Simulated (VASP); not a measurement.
AlGa3Sb4: relaxation of cell and atoms with PBE

The system is AlGa3Sb4.

```xyz
8
Lattice="6.2040 0.0000 0.0000 0.0000 6.2040 0.0000 0.0000 0.0000 6.2040" Properties=species:S:1:pos:R:3 pbc="T T T"
Al    3.1020    3.1020    3.1020
Ga    3.1020    0.0000    0.0000
Ga    0.0000    3.1020    0.0000
Ga    0.0000    0.0000    3.1020
Sb    4.6537    4.6537    1.5502
Sb    4.6537    1.5502    4.6537
Sb    1.5502    4.6537    4.6537
Sb    1.5502    1.5502    1.5502
```

| Property | Result |
| --- | --- |
| Program | VASP 6.6.1 |
| Task | relaxation of cell and atoms |
| Functional | PBE |
| Potentials or basis | VASP PAW PBE potentials, release 64 (Al, Ga_d, Sb) |
| Cutoff | 600 eV |
| k mesh | 6 × 6 × 6 |
| Occupations | gaussian, width 0.01 eV |
| Spin | no spin polarisation |
| Dipole correction | no |
| Further INCAR settings | ALGO = Normal; EDIFF = 1e-07; IBRION = 2; EDIFFG = -0.01; NSW = 100; ISIF = 3 |

```
Relaxed volume                        : 30.08 Å³/atom
Relaxed cell                          : a = 6.220 Å, b = 6.220 Å, c = 6.220 Å, α = 90.00°, β = 90.00°, γ = 90.00°
Space group after relaxing (to 0.1 Å) : P-43m (No. 215)
Energy gained by relaxing             : 0.3 meV/atom
Ionic steps                           : 3
Pressure after relaxing               : 0.0 GPa
Band gap on the k mesh                : 0.04 eV
```

Forces on the atoms (eV/Å):
```
Al   0.000  0.000  0.000
Ga   0.000  0.000  0.000
Ga   0.000  0.000  0.000
Ga   0.000  0.000  0.000
Sb   0.001  0.001 -0.001
Sb   0.001 -0.001  0.001
Sb  -0.001  0.001  0.001
Sb  -0.001 -0.001 -0.001
```

Step by step:
| step | energy change (eV) | largest force (eV/Å) | pressure (GPa) | volume (Å³) |
| --- | --- | --- | --- | --- |
| 1 | 0.0000 | 0.0081 | 0.37 | 238.79 |
| 2 | -0.0019 | 0.0008 | -0.09 | 241.16 |
| 3 | -0.0021 | 0.0023 | 0.00 | 240.65 |

Final structure:
```
Al Ga Sb
1.0
     6.22010    0.00000    0.00000
     0.00000    6.22010    0.00000
     0.00000    0.00000    6.22010
Al Ga Sb
1 3 4
Direct
  0.50000 0.50000 0.50000
  0.50000 0.00000 0.00000
  0.00000 0.50000 0.00000
  0.00000 0.00000 0.50000
  0.75015 0.75015 0.24985
  0.75015 0.24985 0.75015
  0.24985 0.75015 0.75015
  0.24985 0.24985 0.24985
```

Levels at points of the mesh, in eV from the valence-band top:
| k point | band 28 | band 29 | band 30 | band 31 | band 32 | band 33 | band 34 | band 35 |
| --- | --- | --- | --- | --- | --- | --- | --- | --- |
| (0.00, 0.00, 0.00) | -2.32 | 0.00 | 0.00 | 0.00 | 0.04 | 0.91 | 0.91 | 1.34 |
| (0.50, 0.00, 0.00) | -1.52 | -1.52 | -1.46 | -1.46 | 1.29 | 1.49 | 2.69 | 2.71 |
| (0.50, 0.50, 0.00) | -1.10 | -1.10 | -1.10 | -1.05 | 1.87 | 2.00 | 2.00 | 2.38 |
| (0.50, 0.50, 0.50) | -1.02 | -0.99 | -0.99 | -0.99 | 0.35 | 0.35 | 0.35 | 1.16 |

Run time: 3.6 min on 1 thread of AMD EPYC 9R45 96-Core Processor (Zen 5), on a shared host, peak memory 0.46 GiB.

Caveat: semilocal functionals underestimate gaps, and a narrow one can read as zero; spin-orbit coupling is left out, which moves the levels of the heavy elements. A k mesh can miss the band edges.
